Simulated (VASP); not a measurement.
# MgS (Imm2) in VASP: single point with PBEsol

Aim: the single point of MgS with PBEsol.

Everything below comes from runs of VASP 6.6.1. Logs are shortened: lines on timing, memory, paths and dates and some standing lists are left out, and cuts for length are marked.

## 1. The cell of the first run

Symmetry: Imm2, No. 44, orthorhombic system. The conventional cell has a = 3.868 Å, b = 4.157 Å, c = 5.879 Å, α = 90.00°, β = 90.00°, γ = 90.00°. Within 3.3 Å of Mg (site symmetry mm2) lie 4 S at 2.47 to 2.51 Å. S (site symmetry mm2) has 4 Mg at 2.47 to 2.51 Å within 3.3 Å.

## 2. Single point, PBEsol

The input, INCAR:

```
SYSTEM = MgS
  ALGO = Normal
  EDIFF = 1E-6
  ENCUT = 600
  GGA = PS
  GGA_COMPAT = .FALSE.
  ISIF = 2
  ISMEAR = 0
  LASPH = .TRUE.
  LCHARG = .FALSE.
  LREAL = .FALSE.
  LWAVE = .FALSE.
  NBANDS = 16
  NELM = 120
  PREC = Accurate
  SIGMA = 0.02
```

The input, KPOINTS:

```
k-points
0
G
  6 4 6
  0 0 0
```

The input, POSCAR:

```
MgS
1.0
    4.1570169393      0.0000000000      0.0000000000
    0.0000000000      5.8789097928      0.0000000000
    0.0000000000      0.0000000000      3.8683445458
Mg S
2 2
Direct
    0.0000000000      0.0057771631      0.0000000000
    0.5000000000      0.5057771631      0.5000000000
    0.5000000000      0.2442228369      0.0000000000
    0.0000000000      0.7442228369      0.5000000000
```

Potentials or basis: VASP PAW PBE potentials, release 64 (Mg, S).

Run with:

```console
cat potpaw_PBE.64/Mg/POTCAR potpaw_PBE.64/S/POTCAR > POTCAR
mpirun -np 1 vasp_std > vasp.out
```

OUTCAR:

```text
SYSTEM = MgS
   EDIFF = 1E-6
   ENCUT = 600
   GGA = PS
   ISIF = 2
   ISMEAR = 0
   LASPH = .TRUE.
   LREAL = .FALSE.
   NELM = 120
   PREC = Accurate

 ion  position               nearest neighbor table
   1  0.000  0.006  0.000-   4 2.47   4 2.47   3 2.51   3 2.51
   2  0.500  0.506  0.500-   3 2.47   3 2.47   4 2.51   4 2.51
   3  0.500  0.244  0.000-   2 2.47   2 2.47   1 2.51   1 2.51
   4  0.000  0.744  0.500-   1 2.47   1 2.47   2 2.51   2 2.51

  LATTYP: Found a simple orthorhombic cell.
 ALAT       =     3.8683445458
 B/A-ratio  =     1.0746242715
 C/A-ratio  =     1.5197482342

  Lattice vectors:

 A1 = (   0.0000000000,   0.0000000000,   3.8683445458)
 A2 = (   4.1570169393,   0.0000000000,   0.0000000000)
 A3 = (   0.0000000000,   5.8789097928,   0.0000000000)

Analysis of symmetry for initial positions (statically):
=====================================================================
 Subroutine PRICEL returns following result:

  LATTYP: Found a body centered orthorhombic cell.
 ALAT       =     3.8683445458
 B/A-ratio  =     1.0746242715
 C/A-ratio  =     1.5197482342

  Lattice vectors:

 A1 = (  -2.0785084697,  -2.9394548964,  -1.9341722729)
 A2 = (   2.0785084697,  -2.9394548964,   1.9341722729)
 A3 = (  -2.0785084697,   2.9394548964,   1.9341722729)

   2 primitive cells build up your supercell.

 Routine SETGRP: Setting up the symmetry group for a
 simple orthorhombic supercell.

 Subroutine GETGRP returns: Found  4 space group operations
 (whereof  4 operations were pure point group operations)
 out of a pool of  8 trial point group operations.

The static configuration has the point symmetry C_2v.

Analysis of symmetry for dynamics (positions and initial velocities):
=====================================================================
 Subroutine PRICEL returns following result:

  LATTYP: Found a body centered orthorhombic cell.
 ALAT       =     3.8683445458
 B/A-ratio  =     1.0746242715
 C/A-ratio  =     1.5197482342

  Lattice vectors:

 A1 = (  -2.0785084697,  -2.9394548964,  -1.9341722729)
 A2 = (   2.0785084697,  -2.9394548964,   1.9341722729)
 A3 = (  -2.0785084697,   2.9394548964,   1.9341722729)

   2 primitive cells build up your supercell.

 Routine SETGRP: Setting up the symmetry group for a
 simple orthorhombic supercell.

 Subroutine GETGRP returns: Found  4 space group operations
 (whereof  4 operations were pure point group operations)
 out of a pool of  8 trial point group operations.

The dynamic configuration has the point symmetry C_2v.

 Subroutine INISYM returns: Found  4 space group operations
 (whereof  4 operations are pure point group operations),
 and found     2 'primitive' translations

----------------------------------------------------------------------------------------

                                     Primitive cell

  volume of cell :      47.2687

  direct lattice vectors                    reciprocal lattice vectors
    -2.078508470 -2.939454896 -1.934172273    -0.240557115 -0.170099565  0.000000000
     2.078508470 -2.939454896  1.934172273     0.000000000 -0.170099565  0.258508514
    -2.078508470  2.939454896  1.934172273    -0.240557115  0.000000000  0.258508514

  length of vectors
     4.086760934  4.086760934  4.086760934     0.294621091  0.309451957  0.353120910

  position of ions in fractional coordinates (direct lattice)
     0.994222837  0.994222837  0.000000000
     0.255777163  0.755777163  0.500000000

  ion indices of the primitive-cell ions
   primitive index   ion index
                 1           1
                 2           3

----------------------------------------------------------------------------------------

 KPOINTS: k-points

Automatic generation of k-mesh.
 Grid dimensions read from file:
 generate k-points for:    6    4    6

 Generating k-lattice:

  Cartesian coordinates                     Fractional coordinates (reciprocal lattice)
     0.040092852  0.000000000  0.000000000     0.166666667  0.000000000  0.000000000
     0.000000000  0.042524891  0.000000000     0.000000000  0.250000000  0.000000000
     0.000000000  0.000000000  0.043084752     0.000000000  0.000000000  0.166666667

  Length of vectors
     0.040092852  0.042524891  0.043084752

  Shift w.r.t. Gamma in fractional coordinates (k-lattice)
     0.000000000  0.000000000  0.000000000

 Subroutine IBZKPT returns following result:
 ===========================================

 Found     48 irreducible k-points:

 Following reciprocal coordinates:
            Coordinates               Weight
  0.000000  0.000000  0.000000      1.000000
  0.166667  0.000000  0.000000      2.000000
  0.333333  0.000000  0.000000      2.000000
  0.500000  0.000000  0.000000      1.000000
  0.000000  0.250000  0.000000      2.000000
  0.166667  0.250000  0.000000      4.000000
[... 16 lines left out ...]
  0.333333  0.500000  0.166667      4.000000
  0.500000  0.500000  0.166667      2.000000
 [... further k-points ...]
   k-points           NKPTS =     48   k-points in BZ     NKDIM =     48   number of bands    NBANDS=     16
   number of dos      NEDOS =    301   number of ions     NIONS =      4
   total plane-waves  NPLWV =  55296
   dimension x,y,z NGX =    36 NGY =   48 NGZ =   32
   dimension x,y,z NGXF=    72 NGYF=   96 NGZF=   64
   ions per type =               2   2
   NGX,Y,Z   is equivalent  to a cutoff of  14.40, 13.57, 13.75 a.u.
   NGXF,Y,Z  is equivalent  to a cutoff of  28.79, 27.15, 27.50 a.u.
 SYSTEM =  MgS
   PREC   = accura    normal or accurate (medium, high low for compatibility)
   ISTART =      0    job   : 0-new  1-cont  2-samecut
   ICHARG =      2    charge: 1-file 2-atom 10-const
   ISPIN  =      1    spin polarized calculation?
   LNONCOLLINEAR =      F non collinear calculations
   LSORBIT =      F    spin-orbit coupling
   LASPH  =      T    aspherical Exc in radial PAW
   ENCUT  =  600.0 eV  44.10 Ry    6.64 a.u.   8.30 11.74  7.73*2*pi/ulx,y,z
   NELM   =    120;   NELMIN=  2; NELMDL= -5     # of ELM steps
   EDIFF  = 0.1E-05   stopping-criterion for ELM
   LREAL  =      F    real-space projection
   EDIFFG = 0.1E-04   stopping-criterion for IOM
   NSW    =      0    number of steps for IOM
   IBRION =     -1    ionic relax: 0-MD 1-quasi-New 2-CG
   NFREE  =      0    steps in history (QN), initial steepest desc. (CG)
   ISIF   =      2    stress and relaxation
   ISYM   =      2    0-nonsym 1-usesym 2-fastsym
   POTIM  = 0.5000    time-step for ionic-motion
   TEBEG  =    0.0;   TEEND  =   0.0 temperature during run
   PSTRESS=    0.0 pullay stress
   NELECT =      16.0000    total number of electrons
   NUPDOWN=      -1.0000    fix difference up-down
   EMIN   =  10.00;   EMAX   =-10.00  energy-range for DOS
   EFERMI =   0.00;   METHOD = LEGACY
   ISMEAR =     0;   SIGMA  =   0.02  broadening in eV -4-tet -1-fermi 0-gaus
   EFERMI_NEDOS =   21; number of points for ismear=-14 and -15
   IALGO  =     38    algorithm
   IMIX   =      4    mixing-type and parameters
     AMIX     =   0.40;   BMIX     =  1.00
     AMIX_MAG =   1.60;   BMIX_MAG =  1.00
  volume/ion in A,a.u.               =      23.63       159.49
  Fermi-wavevector in a.u.,A,eV,Ry     =   0.905552  1.711246 11.157119  0.820025
  Thomas-Fermi vector in A             =   2.029134
   LORBIT       =      0    0 simple, 1 ext, 2 COOP (PROOUT), +10 PAW based schemes
   GGA     = PS    functional components
   LHFCALC =     F    Hartree Fock is set to
   AEXX    =    0.0000 exact exchange contribution
   IVDW    =     0    specifies the selected vdW correction
   LEPSILON=     F    determine dielectric tensor
   LRPA    =     F    only Hartree local field effects (RPA)
 non-spin polarized calculation
 Gauss-broadening in eV      SIGMA  =   0.02
  energy-cutoff  :      600.00
  volume of cell :       94.54
 maximum number of plane-waves:      3184
 NGX is ok and might be reduce to    36

 number of electron      15.9999999 magnetization

 Free energy of the ion-electron system (eV)
  ---------------------------------------------------
  ext. energy  EPLUGINS =         0.00000000
  ---------------------------------------------------
  free energy    TOTEN  =       -17.74792808 eV

  energy without entropy =      -17.74792808  energy(sigma->0) =      -17.74792808

 E-fermi :   1.1588     XC(G=0):  -8.4234

 val. band max:        1.0236736503   @ k =   0.0000   0.0000   0.0000
 cond. band min:       3.8023788572   @ k =   0.0000   0.0000   0.0000
 fundamental gap:      2.7787052069
 Fermi energy:         1.1587864194

 k-point     1 :       0.0000    0.0000    0.0000
  band No.  band energies     occupation
      1     -10.3729      2.00000
      2      -9.5748      2.00000
      3      -2.0867      2.00000
      4      -0.4091      2.00000
      5       0.1907      2.00000
      6       0.6083      2.00000
[... 8 lines left out ...]
     15      11.1189      0.00000
     16      11.1379      0.00000

 k-point     2 :       0.1667    0.0000    0.0000
  band No.  band energies     occupation
      1     -10.2846      2.00000
      2      -9.5804      2.00000
      3      -1.9409      2.00000
      4      -0.8344      2.00000
      5      -0.0816      2.00000
      6       0.2734      2.00000
[... 8 lines left out ...]
     15      10.4050      0.00000
     16      11.0403      0.00000

 k-point     3 :       0.3333    0.0000    0.0000
  band No.  band energies     occupation
      1     -10.0591      2.00000
      2      -9.6363      2.00000
      3      -1.6894      2.00000
      4      -1.2458      2.00000
      5      -1.0884      2.00000
      6      -0.0267      2.00000
[... 8 lines left out ...]
     15       9.5558      0.00000
     16      10.4292      0.00000

 k-point     4 :       0.5000    0.0000    0.0000
  band No.  band energies     occupation
      1      -9.8042      2.00000
      2      -9.8042      2.00000
      3      -1.6555      2.00000
      4      -1.6555      2.00000
      5      -0.7183      2.00000
      6      -0.7183      2.00000
[... 8 lines left out ...]
     15       9.7862      0.00000
     16       9.7862      0.00000

 k-point     5 :       0.0000    0.2500    0.0000
  band No.  band energies     occupation
      1     -10.2693      2.00000
      2      -9.7075      2.00000
      3      -1.8026      2.00000
      4      -0.2846      2.00000
      5       0.0119      2.00000
      6       0.2965      2.00000
[... 8 lines left out ...]
     15       9.6648      0.00000
     16       9.9782      0.00000

 k-point     6 :       0.1667    0.2500    0.0000
  band No.  band energies     occupation
      1     -10.1908      2.00000
      2      -9.6940      2.00000
      3      -1.8324      2.00000
      4      -0.6739      2.00000
      5      -0.5307      2.00000
      6       0.3693      2.00000
[... 8 lines left out ...]
     15       9.3573      0.00000
     16      10.1915      0.00000
[... 267 lines left out ...]
 k-point    21 :       0.0000    0.5000    0.1667
  band No.  band energies     occupation
      1      -9.9268      2.00000
      2      -9.9268      2.00000
      3      -1.2464      2.00000
      4      -1.2464      2.00000
      5       0.1191      2.00000
      6       0.1191      2.00000
[... 8 lines left out ...]
     15       9.2905      0.00000
     16       9.2905      0.00000

 k-point    22 :       0.1667    0.5000    0.1667
  band No.  band energies     occupation
      1      -9.8779      2.00000
      2      -9.8779      2.00000
      3      -1.4134      2.00000
      4      -1.4134      2.00000
      5      -0.1648      2.00000
      6      -0.1648      2.00000
[... 8 lines left out ...]
     15       9.4963      0.00000
     16       9.4963      0.00000

 k-point    23 :       0.3333    0.5000    0.1667
  band No.  band energies     occupation
      1      -9.7755      2.00000
      2      -9.7755      2.00000
      3      -1.9078      2.00000
      4      -1.9078      2.00000
      5      -0.1173      2.00000
      6      -0.1173      2.00000
[... 8 lines left out ...]
     15       9.0358      0.00000
     16       9.0358      0.00000

 k-point    24 :       0.5000    0.5000    0.1667
  band No.  band energies     occupation
      1      -9.7218      2.00000
      2      -9.7218      2.00000
      3      -2.1692      2.00000
      4      -2.1692      2.00000
      5       0.1104      2.00000
      6       0.1104      2.00000
[... 8 lines left out ...]
     15       9.3996      0.00000
     16       9.3996      0.00000

 [... further k-points ...]

------------------------ aborting loop because EDIFF is reached ----------------------------------------

  FORCE on cell =-STRESS in cart. coord.  units (eV):
  Direction    XX          YY          ZZ          XY          YZ          ZX
  --------------------------------------------------------------------------------------
  -------------------------------------------------------------------------------------
  Total       -2.6284786     -1.9558208     -0.0479273      0.0000000      0.0000000      0.0000000
  in kB      -44.5462640    -33.1463646     -0.8122496      0.0000000      0.0000000      0.0000000
  external PRESSURE =     -26.1682927 kB  Pullay stress =       0.0000000 kB

 VOLUME and BASIS-vectors are now :
 -----------------------------------------------------------------------------
  energy-cutoff  :      600.00
  volume of cell :       94.54
      direct lattice vectors                 reciprocal lattice vectors
     4.157016939  0.000000000  0.000000000     0.240557115  0.000000000  0.000000000
     0.000000000  5.878909793  0.000000000     0.000000000  0.170099565  0.000000000
     0.000000000  0.000000000  3.868344546     0.000000000  0.000000000  0.258508514

 POSITION                                       TOTAL-FORCE (eV/Angst)
 -----------------------------------------------------------------------------------
      0.00000      0.03396      0.00000        -0.000000     -0.000144      0.000000
      2.07851      2.97342      1.93417        -0.000000     -0.000144      0.000000
      2.07851      1.43576      0.00000         0.000000      0.000144     -0.000000
      0.00000      4.37522      1.93417         0.000000      0.000144     -0.000000
 -----------------------------------------------------------------------------------
    total drift:                                0.000000      0.000310     -0.000000

  FREE ENERGIE OF THE ION-ELECTRON SYSTEM (eV)
  ---------------------------------------------------
  free  energy   TOTEN  =       -17.7479280800 eV

  energy  without entropy=      -17.7479280800  energy(sigma->0) =      -17.74792808
```

Run time: 44 s. Hardware: 1 thread of Intel Xeon 8481C, shared host; peak memory 0.27 GiB.

What came out:

```
Free energy            : -17.7479 eV
Pressure               : -2.6 GPa
Band gap on the k mesh : 2.78 eV
```

Stress tensor (GPa, compression positive):
```
-4.45  0.00  0.00
 0.00 -3.31  0.00
 0.00  0.00 -0.08
```

Levels at points of the mesh, in eV from the valence-band top:
```csv
k point,band 6,band 7,band 8,band 9,band 10,band 11
"(0.00, 0.00, 0.00)",-0.42,-0.34,0.00,2.78,3.44,5.51
"(0.50, 0.00, 0.00)",-1.74,-0.28,-0.28,6.24,6.24,6.29
"(0.00, 0.50, 0.00)",-0.98,-0.45,-0.45,4.50,4.50,6.26
"(0.50, 0.50, 0.00)",-0.65,-0.27,-0.27,4.67,4.67,7.11
"(0.00, 0.00, 0.50)",-1.62,-0.68,-0.68,5.76,5.76,6.19
"(0.50, 0.00, 0.50)",-1.32,-1.30,-1.30,3.44,3.44,5.14
"(0.00, 0.50, 0.50)",-0.69,-0.66,-0.66,4.44,4.44,7.02
"(0.50, 0.50, 0.50)",-2.01,-1.55,-1.55,4.94,4.94,7.21
```

Caveat: the PAW data sets were made with another functional, which shifts forces and pressure a little.
